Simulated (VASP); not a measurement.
Crystal: Pb.

```
Pb
1.0
     0.00000    3.40500    3.40500
     3.40500    0.00000    3.40500
     3.40500    3.40500    0.00000
Pb
2
Direct
  0.00000 0.00000 0.00000
  0.25000 0.25000 0.25000
```

This isn't the form of Pb at room conditions, which is fcc.

```yaml
Program: VASP 6.6.1
Task: relaxation of cell and atoms
Functional: PBE
Potentials_or_basis: VASP PAW PBE potentials, release 64 (Pb_d)
Cutoff: 600 eV
k_mesh: 11 × 11 × 11
Occupations: fermi-dirac, width 0.05 eV
Spin: no spin polarisation
```

At the start: pressure 3.5 GPa; volume 39.48 Å³/atom.

Where does the relaxation end?

Over 3 steps the energy falls by 43.7 meV/atom and the volume is 43.90 Å³/atom (+11.2 %); space group Fd-3m (No. 227, to 0.1 Å) before and after.

Step by step:
```tsv
step	energy change (eV)	largest force (eV/Å)	pressure (GPa)	volume (Å³)
1	0.0000	0.0000	3.51	78.96
2	-0.0856	0.0000	-0.38	89.26
3	-0.0875	0.0000	0.03	87.81
```

Final structure:
```yaml
crystal:
  lattice:
    - [0.00000, 3.52778, 3.52778]
    - [3.52778, 0.00000, 3.52778]
    - [3.52778, 3.52778, 0.00000]
  atoms:
    - { symbol: Pb, position: [0.00000, 0.00000, 0.00000] }
    - { symbol: Pb, position: [0.25000, 0.25000, 0.25000] }
```

The PBE cell relaxation behind this (2 atoms in its input) took 4.5 min of wall time on one MPI rank of Intel Xeon 6975P-C (Granite Rapids). Launch command: `mpirun -np 1 vasp_std > vasp.out`. The host was shared, so the time is rough.
